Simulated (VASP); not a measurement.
Input of a VASP 6.6.1 run:

Contents of INCAR:

```
SYSTEM = BN
  PREC = Accurate
  ENCUT = 600
  EDIFF = 1E-8
  ISMEAR = 0
  SIGMA = 0.01
  LREAL = .FALSE.
  LASPH = .TRUE.
  NELM = 120
  ALGO = Normal
  ISIF = 3
  LWAVE = .FALSE.
  LCHARG = .FALSE.
  GGA = PE
  IBRION = 6
  NFREE = 2
  POTIM = 0.015
  NSW = 1
  GGA_COMPAT = .FALSE.
```

The input KPOINTS:

```
Automatic mesh
0
G
  12 12 12
  0 0 0
```

File POSCAR:

```
BN
1.0
    0.0000000000      1.8123266323      1.8123266323
    1.8123266323      0.0000000000      1.8123266323
    1.8123266323      1.8123266323      0.0000000000
B N
1 1
Direct
    0.0000000000      0.0000000000      0.0000000000
    0.2500000000      0.2500000000      0.2500000000
```

Potentials or basis: VASP PAW PBE potentials, release 64 (B, N).

The run is started by

```console
$ cat potpaw_PBE.64/B/POTCAR potpaw_PBE.64/N/POTCAR > POTCAR
$ mpirun -np 1 vasp_std > vasp.out
```

**Question.** Estimate the elastic constants C11, C12, C44.

**Answer.** 780, 170, 444 GPa.

**Question.** Estimate the Voigt bulk modulus.

**Answer.** 373 GPa.

**Question.** What does it give for the highest phonon frequency at Γ, LO-TO splitting left out?

**Answer.** 1029 cm⁻¹.

Elastic tensor in Voigt notation (GPa, in the Cartesian axes of the cell as first typed):
```
780 170 170   0   0   0
170 780 170   0   0   0
170 170 780   0   0   0
  0   0   0 444   0   0
  0   0   0   0 444   0
  0   0   0   0   0 444
```

Timing: the PBE elastic-constant run behind this (2 atoms in its input) took 5.9 min of wall time on one MPI rank of Intel Xeon 8481C. The host was shared with other jobs.
